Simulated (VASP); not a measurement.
Input of a VASP 6.6.1 run:

File INCAR:

```
PREC     = Accurate       # precision mode
ENCUT    = 400            # plane-wave cutoff, eV
EDIFF    = 1E-6           # SCF threshold, eV
ISMEAR   = 0              # smearing method
SIGMA    = 0.04           # smearing width, eV
LREAL    = False          # projectors in reciprocal space
LASPH    = True           # aspherical terms in the spheres
NELM     = 120            # most SCF steps
ALGO     = Normal         # electronic algorithm
ISIF     = 2              # what is computed and relaxed
LWAVE    = False          # write WAVECAR
LCHARG   = True           # write CHGCAR
LDIPOL   = True         
IDIPOL   = 3            
DIPOL    = 0.5 0.5 0.641
GGA      = PS             # functional
IVDW     = 13             # dispersion correction
LELF     = True           # ELF
LVHAR    = True         
LVACPOTAV= True         
NBANDS   = 64             # bands
GGA_COMPAT= False        
NELMDL   = -8
```

KPOINTS

```
Automatic mesh
0
Gamma
  9 9 1
```

POSCAR

```
WS2
1.0
    6.2614760237      0.0000000000      0.0000000000
   -3.1307380118      5.4225973017      0.0000000000
    0.0000000000      0.0000000000     26.0065437775
S W
8 4
Direct
    0.0746763269      0.2184047223      0.5783109765
    0.0673097777      0.7134146046      0.5783109765
    0.5722998954      0.2110381731      0.5783109765
    0.5714286667      0.7142858333      0.5825678278
    0.0716490361      0.2160365272      0.7014280518
    0.0696779728      0.7127555088      0.7014280518
    0.5729589912      0.2140654639      0.7014280518
    0.5714286667      0.7142858333      0.7012798116
    0.9047620000      0.3809525000      0.6407317126
    0.9077724010      0.8833868721      0.6412883360
    0.4041859711      0.3779420990      0.6412883360
    0.4023276279      0.8815285289      0.6412883360
```

Potentials or basis: VASP PAW PBE potentials, release 64 (S, W_sv).

Launch:

```bash
$ cat potpaw_PBE.64/S/POTCAR potpaw_PBE.64/W_sv/POTCAR > POTCAR
$ mpirun -np 1 vasp_std > vasp.out
```

**Question.** Predict the dispersion energy per atom.

**Answer.** -0.175 eV.

**Question.** Predict the largest force.

**Answer.** 0.970 eV/Å.

Forces in eV/Å, atoms in the order of the input:
```
S   -0.003 -0.221  0.945
S    0.193  0.108  0.945
S   -0.190  0.113  0.945
S    0.000  0.000 -0.429
S    0.016 -0.021  0.018
S    0.010  0.024  0.018
S   -0.026 -0.003  0.018
S    0.000  0.000  0.076
W    0.000  0.000 -0.727
W   -0.079  0.027 -0.602
W    0.063  0.055 -0.602
W    0.016 -0.082 -0.602
```

Caveat: the PAW data sets were made with another functional, which shifts forces and pressure a little.

Time and hardware: the PBEsol+D4 single point behind this (12 atoms in its input) needed 24 min of wall time on one MPI rank of Intel Xeon Platinum 8259CL (Skylake/Cascade Lake). The host was shared with other jobs, which can slow a run.
